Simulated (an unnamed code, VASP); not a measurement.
One calculation of TiC, two programs

```
Ti C
1.0
     0.00000   -2.14669   -2.14669
     0.00000    2.14669   -2.14669
     4.29337    0.00000    0.00000
Ti C
2 2
Direct
  0.55241 0.44759 0.50000
  0.94759 0.05241 0.00000
  0.48718 0.51282 0.00000
  0.01282 0.98718 0.50000
```

Change from the starting cell: mode 4 (296.5 1/cm) frozen in, largest displacement +0.225 Å.

Alike in both runs: task single point; functional PBEsol; k mesh 20 × 20 × 14; occupations gaussian, width 0.15 eV; no spin polarisation.

```csv
,VASP,unnamed code
version,VASP 6.6.1,unnamed code
potentials or method,"VASP PAW PBE potentials, release 64 (Ti_sv, C)","scalar-relativistic, plane waves, PAW"
plane-wave cutoff (eV),520,420
valence electrons in the cell,32,32
```

|  | VASP | unnamed code | unnamed code less VASP |
| --- | --- | --- | --- |
| gap on the k mesh at the Fermi level (eV) | none | none | - |
| pressure (GPa) | 7.1 | 6.9 | -0.21 |
| traceless stress, the component that is largest in VASP (GPa) | -10.07 | -10.05 | +0.018 |
| rms of the force components (eV/Å) | 1.537 | 1.536 | -0.0012 |

VASP's potentials were made for PBE, not for PBEsol. Atom by atom the forces differ by 0.006 eV/Å (rms over components). A gap of «none» marks a metal or a gap that the smearing closes.

Cost of the runs:

- unnamed code: 18 s of wall time on 2 threads of an Arm Neoverse V2, started by `dft run input.yaml --threads 2 --pin off --max-ram 5120MiB --backend cpu --events-out ev --progress --plain --runs-dir out`.

Each run was timed once on a shared host, so it is rough. A time includes anything else that the run computed. The unnamed code was a development build. These times show the scale of the cost.
